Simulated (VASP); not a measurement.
# FeO (R-3m) in VASP: a series of runs

Runs on FeO. Level: PBEsol. Tasks: single point.

Program: VASP 6.6.1. These are calculated values, not measurements. Logs are shortened: lines on timing, memory, paths and dates and some standing lists are left out, and cuts for length are marked.

## 1. The cell of the first run

Symmetry: R-3m, No. 166, trigonal system. The conventional cell has a = 3.035 Å, b = 3.035 Å, c = 7.547 Å, α = 90.00°, β = 90.00°, γ = 120.00°. Within 2.9 Å of Fe (site symmetry -3m) lie 6 O at 2.16 Å. O (site symmetry -3m) has 6 Fe at 2.16 Å within 2.9 Å.

## 2. Single point, PBEsol

INCAR

```
ALGO     = Normal         # electronic algorithm
EDIFF    = 1E-6           # SCF threshold, eV
ENCUT    = 600            # plane-wave cutoff, eV
GGA      = PS             # functional
GGA_COMPAT= F            
ISIF     = 2              # what is computed and relaxed
ISMEAR   = 0              # smearing method
LASPH    = T              # aspherical terms in the spheres
LCHARG   = F              # write CHGCAR
LREAL    = F              # projectors in reciprocal space
LWAVE    = F              # write WAVECAR
NBANDS   = 22             # bands
NELM     = 120            # most SCF steps
PREC     = Accurate       # precision mode
SIGMA    = 0.05           # smearing width, eV
```

KPOINTS

```
k-points
0
Gamma
  9 9 9
```

POSCAR

```
FeO
1.0
    1.5176821100      0.8762341800      2.5157945800
   -1.5176821100     -0.8762341700      5.0315891600
    0.0000000000     -3.5049367000      5.0315891600
Fe O
2 2
Direct
    0.0000000000      0.0000000000      0.0000000000
    0.0000000000      0.0000000000      0.5000000000
    0.5000000000      0.5000000000      0.0000000000
    0.5000000000      0.5000000000      0.5000000000
```

Potentials or basis: VASP PAW PBE potentials, release 64 (Fe, O).

Run with:

```
$ cat potpaw_PBE.64/Fe/POTCAR potpaw_PBE.64/O/POTCAR > POTCAR
$ mpirun -np 1 vasp_std > vasp.out
```

OUTCAR:

```text
EDIFF = 1E-6
   ENCUT = 600
   GGA = PS
   ISIF = 2
   ISMEAR = 0
   LASPH = T
   LREAL = F
   NELM = 120
   PREC = Accurate

 ion  position               nearest neighbor table
   1  0.000  0.000  0.000-   3 2.16   4 2.16   3 2.16   4 2.16   4 2.16   4 2.16   2 3.04   2 3.04
                             2 3.04   2 3.04   2 3.07   2 3.07   2 3.07   2 3.07
   2  0.000  0.000  0.500-   3 2.16   4 2.16   4 2.16   3 2.16   3 2.16   3 2.16   1 3.04   1 3.04
                             1 3.04   1 3.04   1 3.07   1 3.07   1 3.07   1 3.07
   3  0.500  0.500  0.000-   1 2.16   2 2.16   1 2.16   2 2.16   2 2.16   2 2.16
   4  0.500  0.500  0.500-   1 2.16   2 2.16   2 2.16   1 2.16   1 2.16   1 2.16

  LATTYP: Found a simple monoclinic cell.
 ALAT       =     3.0660019070
 B/A-ratio  =     0.9900072854
 C/A-ratio  =     1.4071653851
 COS(beta)  =    -0.0141316552

  Lattice vectors:

 A1 = (  -1.5176821100,  -0.8762341800,  -2.5157945800)
 A2 = (   1.5176821100,  -2.6287025300,   0.0000000000)
 A3 = (  -3.0353642200,  -1.7524683500,   2.5157945800)

Analysis of symmetry for initial positions (statically):
=====================================================================
 Subroutine PRICEL returns following result:

  LATTYP: Found a trigonal (rhomboedric) cell.
 ALAT       =     3.0660019058
 COS(alpha) =     0.5099427872

  Lattice vectors:

 A1 = (  -0.0000000000,   1.7524683500,  -2.5157945800)
 A2 = (   1.5176821100,  -0.8762341800,  -2.5157945800)
 A3 = (  -1.5176821100,  -0.8762341800,  -2.5157945800)

   2 primitive cells build up your supercell.

 Routine SETGRP: Setting up the symmetry group for a
 simple monoclinic supercell.

 Subroutine GETGRP returns: Found  4 space group operations
 (whereof  4 operations were pure point group operations)
 out of a pool of  4 trial point group operations.

The static configuration has the point symmetry C_2h.

Analysis of symmetry for dynamics (positions and initial velocities):
=====================================================================
 Subroutine PRICEL returns following result:

  LATTYP: Found a trigonal (rhomboedric) cell.
 ALAT       =     3.0660019058
 COS(alpha) =     0.5099427872

  Lattice vectors:

 A1 = (  -0.0000000000,   1.7524683500,  -2.5157945800)
 A2 = (   1.5176821100,  -0.8762341800,  -2.5157945800)
 A3 = (  -1.5176821100,  -0.8762341800,  -2.5157945800)

   2 primitive cells build up your supercell.

 Routine SETGRP: Setting up the symmetry group for a
 simple monoclinic supercell.

 Subroutine GETGRP returns: Found  4 space group operations
 (whereof  4 operations were pure point group operations)
 out of a pool of  4 trial point group operations.

The dynamic configuration has the point symmetry C_2h.

 Subroutine INISYM returns: Found  4 space group operations
 (whereof  4 operations are pure point group operations),
 and found     2 'primitive' translations

----------------------------------------------------------------------------------------

                                     Primitive cell

  volume of cell :      20.0737

  direct lattice vectors                    reciprocal lattice vectors
    -0.000000000  1.752468350 -2.515794580    -0.000000000  0.380415809 -0.132496245
     1.517682110 -0.876234180 -2.515794580     0.329449755 -0.190207905 -0.132496244
    -1.517682110 -0.876234180 -2.515794580    -0.329449755 -0.190207905 -0.132496244

  length of vectors
     3.066001906  3.066001907  3.066001907     0.402829297  0.402829298  0.402829298

  position of ions in fractional coordinates (direct lattice)
     0.000000000  0.000000000  0.000000000
     0.500000000  0.500000000  0.500000000

  ion indices of the primitive-cell ions
   primitive index   ion index
                 1           1
                 2           3

----------------------------------------------------------------------------------------

 KPOINTS: k-points

Automatic generation of k-mesh.
 Grid dimensions read from file:
 generate k-points for:    9    9    9

 Generating k-lattice:

  Cartesian coordinates                     Fractional coordinates (reciprocal lattice)
     0.036605528  0.021134212  0.014721805     0.111111111 -0.000000000 -0.000000000
    -0.036605528  0.021134212  0.014721805    -0.000000000  0.111111111 -0.000000000
     0.018302764 -0.031701317  0.000000000     0.000000000 -0.000000000  0.111111111

  Length of vectors
     0.044758811  0.044758811  0.036605528

  Shift w.r.t. Gamma in fractional coordinates (k-lattice)
     0.000000000  0.000000000  0.000000000

 Subroutine IBZKPT returns following result:
 ===========================================

 Found    205 irreducible k-points:

 Following reciprocal coordinates:
            Coordinates               Weight
  0.000000  0.000000  0.000000      1.000000
  0.111111  0.000000 -0.000000      2.000000
  0.222222  0.000000 -0.000000      2.000000
  0.333333  0.000000 -0.000000      2.000000
  0.444444  0.000000 -0.000000      2.000000
 -0.000000  0.111111 -0.000000      4.000000
[... 16 lines left out ...]
 -0.111111  0.222222  0.000000      4.000000
  0.000000  0.333333 -0.000000      4.000000
 [... further k-points ...]
   k-points           NKPTS =    205   k-points in BZ     NKDIM =    205   number of bands    NBANDS=     22
   number of dos      NEDOS =    301   number of ions     NIONS =      4
   total plane-waves  NPLWV =  57600
   dimension x,y,z NGX =    24 NGY =   48 NGZ =   50
   dimension x,y,z NGXF=    48 NGYF=   96 NGZF=  100
   ions per type =               2   2
   NGX,Y,Z   is equivalent  to a cutoff of  13.01, 14.98, 13.56 a.u.
   NGXF,Y,Z  is equivalent  to a cutoff of  26.03, 29.95, 27.11 a.u.
 SYSTEM =  unknown system
   PREC   = accura    normal or accurate (medium, high low for compatibility)
   ISTART =      0    job   : 0-new  1-cont  2-samecut
   ICHARG =      2    charge: 1-file 2-atom 10-const
   ISPIN  =      1    spin polarized calculation?
   LNONCOLLINEAR =      F non collinear calculations
   LSORBIT =      F    spin-orbit coupling
   LASPH  =      T    aspherical Exc in radial PAW
   ENCUT  =  600.0 eV  44.10 Ry    6.64 a.u.   6.12 10.64 12.25*2*pi/ulx,y,z
   NELM   =    120;   NELMIN=  2; NELMDL= -5     # of ELM steps
   EDIFF  = 0.1E-05   stopping-criterion for ELM
   LREAL  =      F    real-space projection
   EDIFFG = 0.1E-04   stopping-criterion for IOM
   NSW    =      0    number of steps for IOM
   IBRION =     -1    ionic relax: 0-MD 1-quasi-New 2-CG
   NFREE  =      0    steps in history (QN), initial steepest desc. (CG)
   ISIF   =      2    stress and relaxation
   ISYM   =      2    0-nonsym 1-usesym 2-fastsym
   POTIM  = 0.5000    time-step for ionic-motion
   TEBEG  =    0.0;   TEEND  =   0.0 temperature during run
   PSTRESS=    0.0 pullay stress
   NELECT =      28.0000    total number of electrons
   NUPDOWN=      -1.0000    fix difference up-down
   EMIN   =  10.00;   EMAX   =-10.00  energy-range for DOS
   EFERMI =   0.00;   METHOD = LEGACY
   ISMEAR =     0;   SIGMA  =   0.05  broadening in eV -4-tet -1-fermi 0-gaus
   EFERMI_NEDOS =   21; number of points for ismear=-14 and -15
   IALGO  =     38    algorithm
   IMIX   =      4    mixing-type and parameters
     AMIX     =   0.40;   BMIX     =  1.00
     AMIX_MAG =   1.60;   BMIX_MAG =  1.00
  volume/ion in A,a.u.               =      10.04        67.73
  Fermi-wavevector in a.u.,A,eV,Ry     =   1.451805  2.743514 28.677524  2.107739
  Thomas-Fermi vector in A             =   2.569260
   LORBIT       =      0    0 simple, 1 ext, 2 COOP (PROOUT), +10 PAW based schemes
   GGA     = PS    functional components
   LHFCALC =     F    Hartree Fock is set to
   AEXX    =    0.0000 exact exchange contribution
   IVDW    =     0    specifies the selected vdW correction
   LEPSILON=     F    determine dielectric tensor
   LRPA    =     F    only Hartree local field effects (RPA)
 non-spin polarized calculation
 Gauss-broadening in eV      SIGMA  =   0.05
  energy-cutoff  :      600.00
  volume of cell :       40.15
 maximum number of plane-waves:      1358
   NGX = 13   NGY = 21   NGZ = 25

 number of electron      28.0000001 magnetization

 Free energy of the ion-electron system (eV)
  ---------------------------------------------------
  ext. energy  EPLUGINS =         0.00000000
  ---------------------------------------------------
  free energy    TOTEN  =       -28.78605140 eV

  energy without entropy =      -28.75782954  energy(sigma->0) =      -28.77194047

 E-fermi :   5.3238     XC(G=0): -12.4625

 val. band max:        5.3235914582   @ k =   0.2222  -0.0000   0.4444
 cond. band min:       5.3239444902   @ k =   0.2222   0.0000   0.1111
 fundamental gap:      0.0003530320
 Fermi energy:         5.3237553840

 k-point     1 :       0.0000    0.0000    0.0000
  band No.  band energies     occupation
      1     -15.0321      2.00000
      2     -13.9284      2.00000
      3      -1.6119      2.00000
      4       0.5925      2.00000
      5       0.6889      2.00000
      6       1.6621      2.00000
[... 14 lines left out ...]
     21      14.5559      0.00000
     22      17.3582      0.00000

 k-point     2 :       0.1111    0.0000   -0.0000
  band No.  band energies     occupation
      1     -14.9158      2.00000
      2     -13.9329      2.00000
      3      -1.5773      2.00000
      4       0.1438      2.00000
      5       0.5588      2.00000
      6       0.9236      2.00000
[... 14 lines left out ...]
     21      14.7283      0.00000
     22      16.7636      0.00000

 k-point     3 :       0.2222    0.0000   -0.0000
  band No.  band energies     occupation
      1     -14.6063      2.00000
      2     -13.9422      2.00000
      3      -1.7004      2.00000
      4      -0.5460      2.00000
      5      -0.4336      2.00000
      6       0.2747      2.00000
[... 14 lines left out ...]
     21      14.7749      0.00000
     22      16.1853      0.00000
[... 476 lines left out ...]
 k-point    23 :      -0.1111    0.2222    0.0000
  band No.  band energies     occupation
      1     -14.4109      2.00000
      2     -13.9958      2.00000
      3      -1.7775      2.00000
      4      -1.1465      2.00000
      5      -0.2488      2.00000
      6       0.0328      2.00000
[... 14 lines left out ...]
     21      15.2877      0.00000
     22      16.4045      0.00000

 k-point    24 :       0.0000    0.3333   -0.0000
  band No.  band energies     occupation
      1     -14.2227      2.00000
      2     -13.9182      2.00000
      3      -2.2229      2.00000
      4      -1.8498      2.00000
      5      -0.4283      2.00000
      6      -0.0953      2.00000
[... 14 lines left out ...]
     21      14.5551      0.00000
     22      15.5814      0.00000

 [... further k-points ...]
[... 5 lines left out ...]
  --------------------------------------------------------------------------------------
  -------------------------------------------------------------------------------------
  Total       -8.6406359     -8.6360484     -8.4760485     -0.0039729      0.0029765      0.0051581
  in kB     -344.8250918   -344.6420183   -338.2568419     -0.1585476      0.1187826      0.2058445
  external PRESSURE =    -342.5746507 kB  Pullay stress =       0.0000000 kB

 VOLUME and BASIS-vectors are now :
 -----------------------------------------------------------------------------
  energy-cutoff  :      600.00
  volume of cell :       40.15
      direct lattice vectors                 reciprocal lattice vectors
     1.517682110  0.876234180  2.515794580     0.329449755  0.190207905  0.132496244
    -1.517682110 -0.876234170  5.031589160    -0.329449755  0.190207905  0.132496244
     0.000000000 -3.504936700  5.031589160     0.164724878 -0.285311857  0.000000000

 POSITION                                       TOTAL-FORCE (eV/Angst)
 -----------------------------------------------------------------------------------
      0.00000      0.00000      0.00000        -0.000000     -0.000000     -0.000000
      0.00000     -1.75247      2.51579        -0.000000     -0.000000     -0.000000
      0.00000      0.00000      3.77369         0.000000     -0.000000     -0.000000
      0.00000     -1.75247      6.28949         0.000000      0.000000      0.000000
 -----------------------------------------------------------------------------------
    total drift:                               -0.000000     -0.000000     -0.000000

  FREE ENERGIE OF THE ION-ELECTRON SYSTEM (eV)
  ---------------------------------------------------
  free  energy   TOTEN  =       -28.7860513960 eV

  energy  without entropy=      -28.7578295434  energy(sigma->0) =      -28.77194047
```

Wall time 11 min (1 thread of Intel Xeon 8259CL, shared host); peak memory 0.37 GiB.

Results:

| Property | Result |
| --- | --- |
| Free energy | -28.7861 eV |
| Pressure | -34.3 GPa |
| Band gap on the k mesh | zero (bands 14 and 15 overlap by 0.49 eV) |

Stress tensor (GPa, compression positive):
```
-34.48  -0.02   0.02
 -0.02 -34.46   0.01
  0.02   0.01 -33.83
```

Levels at points of the mesh, in eV from the Fermi level:
| k point | band 11 | band 12 | band 13 | band 14 | band 15 | band 16 | band 17 | band 18 |
| --- | --- | --- | --- | --- | --- | --- | --- | --- |
| (0.00, 0.00, 0.00) | -1.24 | -1.24 | -0.90 | -0.90 | -0.43 | -0.02 | 0.05 | 0.06 |

Caveat: the cell stands under tension; the PAW data sets were made with another functional, which shifts forces and pressure a little; the run has no spin polarisation; semilocal functionals often make such compounds metallic where correlation or magnetic order opens a gap, which also shifts bond lengths.

## 3. Single point, PBEsol, collinear spin, zero start

INCAR

```
PREC = Accurate
ENCUT = 600
EDIFF = 1E-6
ISMEAR = 0
SIGMA = 0.05
LREAL = False
LASPH = True
NELM = 200
ALGO = Normal
ISIF = 2
LWAVE = False
LCHARG = True
ISPIN = 2
MAGMOM = 0 0 0 0
LORBIT = 11
NUPDOWN = 0.0
LMAXMIX = 4
GGA = PS
LELF = True
LVHAR = True
NBANDS = 26
GGA_COMPAT = False
```

KPOINTS

```
regular mesh
0
Gamma
  9 9 9
```

POSCAR is that of step 2.

Potentials or basis: VASP PAW PBE potentials, release 64 (Fe, O).

Run with:

```
$ cat potpaw_PBE.64/Fe/POTCAR potpaw_PBE.64/O/POTCAR > POTCAR
$ mpirun -np 1 vasp_std > vasp.out
```

It took 23 min on 1 thread of Intel Xeon 8259CL, shared host; peak memory 0.55 GiB.

It converged, with:

```
Free energy                                           : -28.7861 eV
Pressure                                              : -34.3 GPa
Net moment                                            : 0.00 μB per cell
Valence electrons inside the program's atomic spheres : Fe 6.86; O 4.89
```

Stress tensor (GPa, compression positive):
```
-34.57  -0.02   0.02
 -0.02 -34.55   0.01
  0.02   0.01 -33.92
```

Caveat: the cell stands under tension; the PAW data sets were made with another functional, which shifts forces and pressure a little; the total moment is fixed, so each spin has its own Fermi level.
